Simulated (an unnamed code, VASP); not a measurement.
Two plane-wave programs on LiSi3N2

Contents of INCAR:

```
PREC = Accurate
ENCUT = 600
EDIFF = 1E-6
ISMEAR = 0
SIGMA = 0.1
LREAL = False
LASPH = True
NELM = 100
ALGO = Fast
ISIF = 3
LWAVE = False
LCHARG = False
GGA = PE
IBRION = 2
NSW = 100
EDIFFG = -0.01
```

Contents of KPOINTS:

```
regular mesh
0
Gamma
  12 12 8
```

The input POSCAR:

```
LiSi3N2
1.0
    4.4344421091      0.0000000000      0.0000000000
   -2.2172210546      3.8403395181      0.0000000000
    0.0000000000      0.0000000000      4.9159847075
Li Si N
1 3 2
Direct
    0.3333333333      0.6666666667      0.5000000000
    0.0000000000      0.0000000000      0.7624048173
    0.0000000000      0.0000000000      0.2375951827
    0.6666666667      0.3333333333      0.0000000000
    0.3333333333      0.6666666667      0.1223123982
    0.3333333333      0.6666666667      0.8776876018
```

Input for the unnamed code:

```yaml
crystal:
  lattice:
    - [4.4344421091, 0.0, 0.0]
    - [-2.2172210546, 3.8403395181, 0.0]
    - [0.0, 0.0, 4.9159847075]
  atoms:
    - { symbol: Li, position: [0.3333333333, 0.6666666667, 0.5] }
    - { symbol: Si, position: [0.0, 0.0, 0.7624048173] }
    - { symbol: Si, position: [0.0, 0.0, 0.2375951827] }
    - { symbol: Si, position: [0.6666666667, 0.3333333333, 0.0] }
    - { symbol: "N", position: [0.3333333333, 0.6666666667, 0.1223123982] }
    - { symbol: "N", position: [0.3333333333, 0.6666666667, 0.8776876018] }
basis:
  ecutwfc: 420
kpoints:
  mp_grid: { grid: [12, 12, 8] }
hamiltonian:
  xc: pbe
scf:
  occupations: { method: gaussian, width: 0.1 }
output:
  forces: true
  stress: true
  eigenvalues: true
relax:
  adjacent_minimum: "off"
  f_tol: 0.01
  max_steps: 80
  cell: { stress_tol: 0.05 }
```

Alike in both runs: task relaxation of cell and atoms; functional PBE; k mesh 12 × 12 × 8; occupations gaussian, width 0.1 eV; no spin polarisation.

|  | VASP | unnamed code |
| --- | --- | --- |
| version | VASP 6.6.1 | unnamed code |
| potentials or method | VASP PAW PBE potentials, release 64 (Li_sv, Si, N) | scalar-relativistic, plane waves, PAW |
| plane-wave cutoff (eV) | 600 | 420 |
| valence electrons in the cell | 25 | 25 |

|  | VASP | unnamed code | unnamed code less VASP |
| --- | --- | --- | --- |
| gap on the k mesh at the Fermi level, each at its own relaxed structure (eV) | none | none | - |
| relaxed volume (Å³/atom) | 13.76 | 13.82 | +0.066 |
| relaxed length of the cell vector where the two differ most in proportion (Å) | 4.418 | 4.430 | +0.0125 |

A gap of «none» marks a metal or a gap that the smearing closes.

Noted on VASP's run: the cutoff is under 1.25 times that of the potentials, so the pressure is a little rough; the standard files for N, O and F lose accuracy on very short bonds.

Run times:

|  | unnamed code | VASP |
| --- | --- | --- |
| wall time | 5.5 min | not given |
| run on | 1 thread | 1 core |
| processor | AMD EPYC (Zen 3) | virtual AMD Turin |
| launch command | `dft run input.yaml --threads 1 --pin off --max-ram 2560MiB --backend cpu --events-out ev --progress --plain --runs-dir out` | `mpirun -np 1 vasp_std > vasp.out` |

Each run was timed once on a shared host, so it is rough. The unnamed code's time covers its whole relaxation, of 9 steps. The unnamed code was a development build.
